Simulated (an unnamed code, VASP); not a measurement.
## One calculation of WC, two programs

```
W C
1.0
    -1.85438    1.85438    2.23596
     1.85438   -1.85438    2.23596
     1.85438    1.85438   -2.23596
W C
1 1
Direct
  0.00000 0.00000 0.00000
  0.50000 0.50000 0.00000
```

Alike in both runs: task relaxation of cell and atoms; functional PBE; k mesh 7 × 7 × 7; occupations gaussian, width 0.2 eV; no spin polarisation.

|  | VASP | unnamed code |
| --- | --- | --- |
| version | VASP 6.6.1 | unnamed code |
| potentials or method | VASP PAW PBE potentials, release 64 (W_sv, C), cutoff 600 eV | scalar-relativistic, plane waves, PAW |
| valence electrons in the cell | 18 | 18 |

|  | VASP | unnamed code | unnamed code less VASP |
| --- | --- | --- | --- |
| gap on the k mesh at the Fermi level, each at its own relaxed structure (eV) | none | none | - |
| relaxed volume (Å³/atom) | 10.51 | 10.51 | -0.007 |
| relaxed cell length with the largest relative difference (Å) | 3.098 | 3.097 | -0.0007 |

A gap of «none» marks a metal or a gap that the smearing closes.

Spin-orbit coupling is off throughout. Noted on VASP's run: the volume moved by over 15 %; too few bands were computed for a metal, which touches its energy and stress.

How long it took:

- unnamed code: 6.9 s of wall time on 1 thread of an Arm Neoverse V2, started by `dft run input.yaml --threads 1 --pin off --max-ram 2560MiB --backend cpu --events-out ev --progress --plain --runs-dir out`.

Each run was timed once on a host shared with other jobs, which can slow it. The unnamed code's time covers its whole relaxation, of 6 steps. The unnamed code was a development build. These times show the scale of the cost.
